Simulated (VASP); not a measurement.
# Si3N4 (I-43d) in VASP: notebook

Si3N4 is run at these levels: r2SCAN; tasks: single point.

Everything below comes from runs of VASP 6.6.1. Logs are shortened: lines on timing, memory, paths and dates and some standing lists are left out, and cuts for length are marked.

## Step 1: The cell of the first run

The structure is cubic, space group I-43d (No. 220). Conventional cell: a = 6.174 Å, b = 6.174 Å, c = 6.174 Å, α = 90.00°, β = 90.00°, γ = 90.00°. Within 2.2 Å of Si (site symmetry -4) lie 4 N at 1.68 Å. N (site symmetry 3) has 3 Si at 1.68 Å within 2.2 Å.

## Step 2: Single point, r2SCAN (8.40 Å³/atom)

Contents of POSCAR:

```
Si3N4
1.0
   -3.0868282496      3.0868282496      3.0868282496
    3.0868282496     -3.0868282496      3.0868282496
    3.0868282496      3.0868282496     -3.0868282496
Si N
6 8
Direct
    0.2500000000      0.1250000000      0.8750000000
    0.8750000000      0.2500000000      0.1250000000
    0.7500000000      0.3750000000      0.6250000000
    0.6250000000      0.7500000000      0.3750000000
    0.1250000000      0.8750000000      0.2500000000
    0.3750000000      0.6250000000      0.7500000000
    0.5484526588      0.5484526588      0.5484526588
    0.4515473412      0.5000000000      0.0000000000
    0.5000000000      0.0000000000      0.9515473412
    0.0000000000      0.4515473412      0.5000000000
    0.9515473412      0.5000000000      0.0000000000
    0.0484526588      0.0484526588      0.0484526588
    0.0000000000      0.9515473412      0.5000000000
    0.5000000000      0.0000000000      0.4515473412
```

Contents of INCAR.step1:

```
PREC = Accurate ; ENCUT = 520
ISMEAR = 0 ; SIGMA = 0.02
LREAL = False ; LASPH = True
NELM = 60 ; NBANDS = 45
GGA = PE ; ALGO = Normal
EDIFF = 1E-4 ; LWAVE = True
LCHARG = False
```

Contents of INCAR.step2:

```
PREC = Accurate ; ENCUT = 520
EDIFF = 1E-6 ; ISMEAR = 0
SIGMA = 0.02 ; LREAL = False
LASPH = True ; NELM = 60
ALGO = Normal ; ISIF = 2
LWAVE = False ; LCHARG = False
METAGGA = R2SCAN ; LMIXTAU = True
NBANDS = 45 ; ISTART = 1
```

Contents of KPOINTS:

```
Automatic mesh
0
Gamma
  6 6 6
```

Potentials or basis: VASP PAW PBE potentials, release 64 (Si, N).

On the command line:

```
> cat potpaw_PBE.64/Si/POTCAR potpaw_PBE.64/N/POTCAR > POTCAR
> cp INCAR.step1 INCAR
> mpirun -np 1 vasp_std > vasp.out
> cp INCAR.step2 INCAR
> mpirun -np 1 vasp_std > vasp.out
```

OUTCAR:

```text
PREC = Accurate
   ENCUT = 520
   EDIFF = 1E-6
   ISMEAR = 0
   LREAL = False
   LASPH = True
   NELM = 60
   ISIF = 2
   METAGGA = R2SCAN
   ISTART = 1

 ion  position               nearest neighbor table
   1  0.250  0.125  0.875-   8 1.68   9 1.68  12 1.68  13 1.68   6 2.89   2 2.89   4 2.89   2 2.89
                             5 2.89   5 2.89   6 2.89   4 2.89
   2  0.875  0.250  0.125-   9 1.68  10 1.68  11 1.68  12 1.68   5 2.89   5 2.89   6 2.89   1 2.89
                             3 2.89   3 2.89   1 2.89   6 2.89
   3  0.750  0.375  0.625-   7 1.68  10 1.68  11 1.68  14 1.68   6 2.89   6 2.89   5 2.89   2 2.89
                             4 2.89   2 2.89   4 2.89   5 2.89
   4  0.625  0.750  0.375-   7 1.68   8 1.68  13 1.68  14 1.68   6 2.89   1 2.89   3 2.89   3 2.89
                             5 2.89   6 2.89   1 2.89   5 2.89
   5  0.125  0.875  0.250-  11 1.68  12 1.68  13 1.68  14 1.68   4 2.89   3 2.89   1 2.89   1 2.89
                             2 2.89   2 2.89   3 2.89   4 2.89
   6  0.375  0.625  0.750-   7 1.68   8 1.68   9 1.68  10 1.68   4 2.89   2 2.89   4 2.89   1 2.89
                             3 2.89   1 2.89   3 2.89   2 2.89
   7  0.548  0.548  0.548-   3 1.68   4 1.68   6 1.68
   8  0.452  0.500  0.000-   1 1.68   4 1.68   6 1.68
   9  0.500  0.000  0.952-   1 1.68   2 1.68   6 1.68
  10  0.000  0.452  0.500-   2 1.68   3 1.68   6 1.68
  11  0.952  0.500  0.000-   2 1.68   3 1.68   5 1.68
  12  0.048  0.048  0.048-   1 1.68   2 1.68   5 1.68
  13  0.000  0.952  0.500-   1 1.68   4 1.68   5 1.68
  14  0.500  0.000  0.452-   3 1.68   4 1.68   5 1.68

  LATTYP: Found a body centered cubic cell.
 ALAT       =     6.1736564992

  Lattice vectors:

 A1 = (  -3.0868282496,   3.0868282496,   3.0868282496)
 A2 = (   3.0868282496,  -3.0868282496,   3.0868282496)
 A3 = (   3.0868282496,   3.0868282496,  -3.0868282496)

Analysis of symmetry for initial positions (statically):
=====================================================================
 Subroutine PRICEL returns:
 Original cell was already a primitive cell.

 Routine SETGRP: Setting up the symmetry group for a
 body centered cubic supercell.

 Subroutine GETGRP returns: Found 24 space group operations
 (whereof  3 operations were pure point group operations)
 out of a pool of 48 trial point group operations.

The static configuration has the point symmetry C_3 .
 The point group associated with its full space group is T_d .

Analysis of symmetry for dynamics (positions and initial velocities):
=====================================================================
 Subroutine PRICEL returns:
 Original cell was already a primitive cell.

 Routine SETGRP: Setting up the symmetry group for a
 body centered cubic supercell.

 Subroutine GETGRP returns: Found 24 space group operations
 (whereof  3 operations were pure point group operations)
 out of a pool of 48 trial point group operations.

The dynamic configuration has the point symmetry C_3 .
 The point group associated with its full space group is T_d .

 Subroutine INISYM returns: Found 24 space group operations
 (whereof  3 operations are pure point group operations),
 and found     1 'primitive' translations

----------------------------------------------------------------------------------------

                                     Primitive cell

  volume of cell :     117.6515

  direct lattice vectors                    reciprocal lattice vectors
    -3.086828250  3.086828250  3.086828250     0.000000000  0.161978562  0.161978562
     3.086828250 -3.086828250  3.086828250     0.161978562  0.000000000  0.161978562
     3.086828250  3.086828250 -3.086828250     0.161978562  0.161978562  0.000000000

  length of vectors
     5.346543363  5.346543363  5.346543363     0.229072279  0.229072279  0.229072279

  position of ions in fractional coordinates (direct lattice)
     0.250000000  0.125000000  0.875000000
     0.875000000  0.250000000  0.125000000
     0.750000000  0.375000000  0.625000000
     0.625000000  0.750000000  0.375000000
     0.125000000  0.875000000  0.250000000
     0.375000000  0.625000000  0.750000000
     0.548452659  0.548452659  0.548452659
     0.451547341  0.500000000  0.000000000
     0.500000000  0.000000000  0.951547341
     0.000000000  0.451547341  0.500000000
     0.951547341  0.500000000  0.000000000
     0.048452659  0.048452659  0.048452659
     0.000000000  0.951547341  0.500000000
     0.500000000  0.000000000  0.451547341

  ion indices of the primitive-cell ions
   primitive index   ion index
                 1           1
                 2           2
                 3           3
                 4           4
                 5           5
                 6           6
                 7           7
                 8           8
                 9           9
                10          10
                11          11
                12          12
                13          13
                14          14

----------------------------------------------------------------------------------------

 KPOINTS: Automatic mesh

Automatic generation of k-mesh.
 Grid dimensions read from file:
 generate k-points for:    6    6    6

 Generating k-lattice:

  Cartesian coordinates                     Fractional coordinates (reciprocal lattice)
     0.000000000  0.026996427  0.026996427     0.166666667  0.000000000  0.000000000
     0.026996427  0.000000000  0.026996427     0.000000000  0.166666667  0.000000000
     0.026996427  0.026996427  0.000000000     0.000000000  0.000000000  0.166666667

  Length of vectors
     0.038178713  0.038178713  0.038178713

  Shift w.r.t. Gamma in fractional coordinates (k-lattice)
     0.000000000  0.000000000  0.000000000

 Subroutine IBZKPT returns following result:
 ===========================================

 Found     16 irreducible k-points:

 Following reciprocal coordinates:
            Coordinates               Weight
  0.000000  0.000000  0.000000      1.000000
  0.166667  0.000000  0.000000     12.000000
  0.333333  0.000000  0.000000     12.000000
  0.500000  0.000000  0.000000      6.000000
  0.166667  0.166667  0.000000     24.000000
  0.333333  0.166667 -0.000000     48.000000
[... 8 lines left out ...]
  0.500000  0.500000  0.333333     12.000000
  0.500000  0.500000  0.500000      1.000000
   k-points           NKPTS =     16   k-points in BZ     NKDIM =     16   number of bands    NBANDS=     45
   number of dos      NEDOS =    301   number of ions     NIONS =     14
   total plane-waves  NPLWV =  64000
   dimension x,y,z NGX =    40 NGY =   40 NGZ =   40
   dimension x,y,z NGXF=    80 NGYF=   80 NGZF=   80
   ions per type =               6   8
   NGX,Y,Z   is equivalent  to a cutoff of  12.44, 12.44, 12.44 a.u.
   NGXF,Y,Z  is equivalent  to a cutoff of  24.88, 24.88, 24.88 a.u.
 SYSTEM =  unknown system
   PREC   = accura    normal or accurate (medium, high low for compatibility)
   ISTART =      1    job   : 0-new  1-cont  2-samecut
   ICHARG =      0    charge: 1-file 2-atom 10-const
   ISPIN  =      1    spin polarized calculation?
   LNONCOLLINEAR =      F non collinear calculations
   LSORBIT =      F    spin-orbit coupling
   LASPH  =      T    aspherical Exc in radial PAW
   ENCUT  =  520.0 eV  38.22 Ry    6.18 a.u.   9.94  9.94  9.94*2*pi/ulx,y,z
   NELM   =     60;   NELMIN=  2; NELMDL=  0     # of ELM steps
   EDIFF  = 0.1E-05   stopping-criterion for ELM
   LREAL  =      F    real-space projection
[... 7 lines left out ...]
   TEBEG  =    0.0;   TEEND  =   0.0 temperature during run
   PSTRESS=    0.0 pullay stress
   NELECT =      64.0000    total number of electrons
   NUPDOWN=      -1.0000    fix difference up-down
   EMIN   =  10.00;   EMAX   =-10.00  energy-range for DOS
   EFERMI =   0.00;   METHOD = LEGACY
   ISMEAR =     0;   SIGMA  =   0.02  broadening in eV -4-tet -1-fermi 0-gaus
   EFERMI_NEDOS =   21; number of points for ismear=-14 and -15
   IALGO  =     38    algorithm
   IMIX   =      4    mixing-type and parameters
     AMIX     =   0.40;   BMIX     =  1.00
     AMIX_MAG =   1.60;   BMIX_MAG =  1.00
  volume/ion in A,a.u.               =       8.40        56.71
  Fermi-wavevector in a.u.,A,eV,Ry     =   1.336398  2.525425 24.299442  1.785959
  Thomas-Fermi vector in A             =   2.465027
   LORBIT       =      0    0 simple, 1 ext, 2 COOP (PROOUT), +10 PAW based schemes
   METAGGA = R2SCAN    functional components
   LHFCALC =     F    Hartree Fock is set to
   AEXX    =    0.0000 exact exchange contribution
   IVDW    =     0    specifies the selected vdW correction
   LEPSILON=     F    determine dielectric tensor
   LRPA    =     F    only Hartree local field effects (RPA)
 non-spin polarized calculation
 Gauss-broadening in eV      SIGMA  =   0.02
  energy-cutoff  :      520.00
  volume of cell :      117.65
 maximum number of plane-waves:      3252
   NGX = 19   NGY = 19   NGZ = 19

 number of electron      63.9999998 magnetization

 Free energy of the ion-electron system (eV)
  ---------------------------------------------------
  ext. energy  EPLUGINS =         0.00000000
  ---------------------------------------------------
  free energy    TOTEN  =      -140.75936726 eV

  energy without entropy =     -140.75936726  energy(sigma->0) =     -140.75936726

 E-fermi :   9.3396     XC(G=0): -12.6429

 val. band max:        9.1902928824   @ k =   0.0000   0.0000   0.0000
 cond. band min:      14.0832840634   @ k =  -0.1667   0.1667   0.1667
 fundamental gap:      4.8929911810
 Fermi energy:         9.3396165342

 k-point     1 :       0.0000    0.0000    0.0000
  band No.  band energies     occupation
      1     -11.0348      2.00000
      2      -7.5831      2.00000
      3      -7.5831      2.00000
      4      -7.5831      2.00000
      5      -7.0855      2.00000
      6      -7.0855      2.00000
[... 741 lines left out ...]
     43      19.8893      0.00000
     44      19.8893      0.00000
 [bands above 44 left out]

------------------------ aborting loop because EDIFF is reached ----------------------------------------

  FORCE on cell =-STRESS in cart. coord.  units (eV):
  Direction    XX          YY          ZZ          XY          YZ          ZX
  --------------------------------------------------------------------------------------
  -------------------------------------------------------------------------------------
  Total       31.7309473     31.7309473     31.7309473     -0.0000000      0.0000000      0.0000000
  in kB      432.1119036    432.1119036    432.1119036     -0.0000000      0.0000000      0.0000000
  external PRESSURE =     432.1119036 kB  Pullay stress =       0.0000000 kB

 VOLUME and BASIS-vectors are now :
 -----------------------------------------------------------------------------
  energy-cutoff  :      520.00
  volume of cell :      117.65
      direct lattice vectors                 reciprocal lattice vectors
    -3.086828250  3.086828250  3.086828250     0.000000000  0.161978562  0.161978562
     3.086828250 -3.086828250  3.086828250     0.161978562  0.000000000  0.161978562
     3.086828250  3.086828250 -3.086828250     0.161978562  0.161978562  0.000000000

 POSITION                                       TOTAL-FORCE (eV/Angst)
 -----------------------------------------------------------------------------------
      2.31512      3.08683     -1.54341         0.000000     -0.000000      0.000000
     -1.54341      2.31512      3.08683         0.000000     -0.000000      0.000000
      0.77171      3.08683      1.54341         0.000000     -0.000000      0.000000
      1.54341      0.77171      3.08683         0.000000     -0.000000      0.000000
      3.08683     -1.54341      2.31512         0.000000     -0.000000      0.000000
      3.08683      1.54341      0.77171         0.000000     -0.000000      0.000000
      1.69298      1.69298      1.69298         0.004450      0.004450      0.004450
      0.14957     -0.14957      2.93726         0.004450     -0.004450     -0.004450
      1.39385      4.48068     -1.39385        -0.004450     -0.004450      0.004450
      2.93726      0.14957     -0.14957        -0.004450      0.004450     -0.004450
     -1.39385      1.39385      4.48068         0.004450     -0.004450     -0.004450
      0.14957      0.14957      0.14957         0.004450      0.004450      0.004450
      4.48068     -1.39385      1.39385        -0.004450      0.004450     -0.004450
     -0.14957      2.93726      0.14957        -0.004450     -0.004450      0.004450
 -----------------------------------------------------------------------------------
    total drift:                                0.000001      0.000001     -0.000000

  FREE ENERGIE OF THE ION-ELECTRON SYSTEM (eV)
  ---------------------------------------------------
  free  energy   TOTEN  =      -140.7593672645 eV

  energy  without entropy=     -140.7593672645  energy(sigma->0) =     -140.75936726
```

Wall time 2.4 min (1 thread of Intel Xeon 6975P-C (Granite Rapids), shared host); peak memory 0.27 GiB.

Results:

* Free energy: -140.7594 eV
* Pressure: 43.2 GPa
* Largest force: 0.008 eV/Å
* Band gap on the k mesh: 4.89 eV (least direct gap 5.10 eV)

Forces in eV/Å, atoms in the order of the input:
```
Si   0.000  0.000  0.000
Si   0.000  0.000  0.000
Si   0.000  0.000  0.000
Si   0.000  0.000  0.000
Si   0.000  0.000  0.000
Si   0.000  0.000  0.000
N    0.004  0.004  0.004
N    0.004 -0.004 -0.004
N   -0.004 -0.004  0.004
N   -0.004  0.004 -0.004
N    0.004 -0.004 -0.004
N    0.004  0.004  0.004
N   -0.004  0.004 -0.004
N   -0.004 -0.004  0.004
```

Caveat: the cell stands under pressure; the PAW data sets were made with another functional, which shifts forces and pressure a little.

[end of part 1 of 2]
